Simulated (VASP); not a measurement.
# MoSeS: single point with LDA

System: MoSeS, a sheet with vacuum.

```
S Mo Se
1.0
     3.18131    0.00000    0.00000
    -1.59066    2.75510    0.00000
     0.00000    0.00000   30.20000
S Mo Se
1 1 1
Direct
  0.66667 0.33333 0.23181
  0.33333 0.66667 0.28210
  0.66667 0.33333 0.33807
```

* Program: VASP 6.6.1
* Task: single point
* Functional: LDA
* Potentials or basis: VASP PAW LDA potentials, release 64 (S, Mo_sv, Se)
* Cutoff: 400 eV
* k mesh: 12 × 12 × 1
* Occupations: gaussian, width 0.03 eV
* Spin: no spin polarisation
* Dipole correction: yes
* Further INCAR settings: ALGO = Normal; EDIFF = 1e-06; NBANDS = 20; NELMDL = -8

| Property | Result |
| --- | --- |
| Largest force | 0.078 eV/Å |
| Band gap on the k mesh | 1.76 eV |

Forces in eV/Å, atoms in the order of the input:
```
S    0.000  0.000 -0.021
Mo   0.000  0.000 -0.057
Se   0.000  0.000  0.078
```

Levels at points of the mesh, in eV from the valence-band top:
```tsv
k point	band 9	band 10	band 11	band 12	band 13	band 14	band 15	band 16	band 17	band 18
(0.00, 0.00, 0.00)	-2.48	-2.02	-1.15	-1.15	-0.10	3.03	3.03	3.41	3.41	4.97
(0.50, 0.00, 0.00)	-4.01	-3.03	-1.92	-0.62	-0.61	2.31	2.71	3.84	4.46	5.93
```

Wall time 2 min on 1 thread of Intel Xeon 8481C, on a shared host, peak memory 0.3 GiB.
